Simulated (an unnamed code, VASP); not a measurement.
**Two plane-wave programs on BaTiO3**

```
Ba Ti O
1.0
     3.96394    0.00000    0.00000
     0.00000    2.85784    2.87427
     0.00000   -2.85784    2.87427
Ba Ti O
1 1 3
Direct
  0.00000 0.00843 0.00843
  0.50000 0.52387 0.52387
  0.00000 0.49039 0.49039
  0.50000 0.49401 0.98018
  0.50000 0.98018 0.49401
```

Alike in both runs: functional r2SCAN; k mesh 8 × 6 × 6; occupations fermi-dirac, width 0.02 eV; no spin polarisation.

The unnamed code relaxed the structure, and its values are those at the end. VASP's run is a single point on that final structure, the one shown.

|  | VASP | unnamed code |
| --- | --- | --- |
| version | VASP 6.6.1 | unnamed code |
| potentials or method | VASP PAW PBE potentials, release 64 (Ba_sv, Ti_sv, O) | PAW plane waves |
| plane-wave cutoff (eV) | 660 | 500 |
| valence electrons in the cell | 40 | 40 |

The unnamed code gave:

| Property | Result |
| --- | --- |
| gap on the k mesh at the Fermi level (eV) | 2.66 |
| pressure (GPa) | 0.0 |
| rms of the force components (eV/Å) | 0.001 |

Problem. Estimate VASP's values.

Solution. gap on the k mesh at the Fermi level (eV): 2.64; pressure (GPa): 1.7; rms of the force components (eV/Å): 0.060.

VASP's potentials were made for PBE, not for r2SCAN.

Spin-orbit coupling is off throughout.

How long it took:

|  | unnamed code | VASP |
| --- | --- | --- |
| wall time | 85 s | not given |
| run on | 2 threads | 1 core |
| processor | Intel Xeon Platinum 8488C (Sapphire Rapids) | virtual AMD Turin |
| launch command | `dft run input.yaml --threads 2 --pin off --max-ram 5632MiB --backend cpu --events-out ev --progress --plain --runs-dir out` | `mpirun -np 1 vasp_std > vasp.out` |

Each run was timed once on a host shared with other jobs, which can slow it. The unnamed code's time covers its whole relaxation, of 10 steps. The unnamed code was a development build.
